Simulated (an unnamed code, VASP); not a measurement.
**Cu6H in VASP and in the unnamed code**

```
Cu H
1.0
     5.13324    0.00000    0.00000
     0.00000    5.13324    0.00000
     0.00000    0.00000   21.52891
Cu H
12 2
Direct
  0.25000 0.25000 0.18580
  0.25000 0.75000 0.18580
  0.75000 0.25000 0.18580
  0.75000 0.75000 0.18580
  0.00000 0.00000 0.26776
  0.00000 0.50000 0.26776
  0.50000 0.00000 0.26776
  0.50000 0.50000 0.26776
  0.25000 0.25000 0.34971
  0.25000 0.75000 0.34971
  0.75000 0.25000 0.34971
  0.75000 0.75000 0.34971
  0.17695 0.00000 0.41520
  0.32305 0.00000 0.41520
```

Alike in both runs: task single point; functional PBE; k mesh 5 × 5 × 1; occupations gaussian, width 0.1 eV; no spin polarisation.

|  | VASP | unnamed code |
| --- | --- | --- |
| version | VASP 6.6.1 | unnamed code |
| potentials or method | VASP PAW PBE potentials, release 64 (Cu, H) | scalar-relativistic, plane waves, PAW |
| plane-wave cutoff (eV) | 520 | 420 |
| valence electrons in the cell | 134 | 230 |

The unnamed code gave:

```
gap on the k mesh at the Fermi level (eV)  : none
rms of the force components (eV/Å)         : 0.437
work function, face that differs most (eV) : 4.39
```

Question: What did VASP give for the same quantities?

Answer: gap on the k mesh at the Fermi level (eV): none; rms of the force components (eV/Å): 0.433; work function, face that differs most (eV): 4.37.

Atom by atom the forces differ by 0.011 eV/Å (rms over components). A gap of «none» marks a metal or a gap that the smearing closes. VASP's potentials hold 134 valence electrons a cell and the unnamed code's 230, so a difference there can come from the potentials and not from the codes.

Time and hardware:

- unnamed code: 17 s of wall time on 4 threads of an Arm Neoverse V2, started by `dft run input.yaml --threads 4 --pin off --max-ram 12288MiB --backend cpu --events-out ev --progress --plain --runs-dir out`.

Each time is that of a single run on a shared host, so it is rough. A time includes anything else that the run computed. The unnamed code was a development build. These times show the scale of the cost.
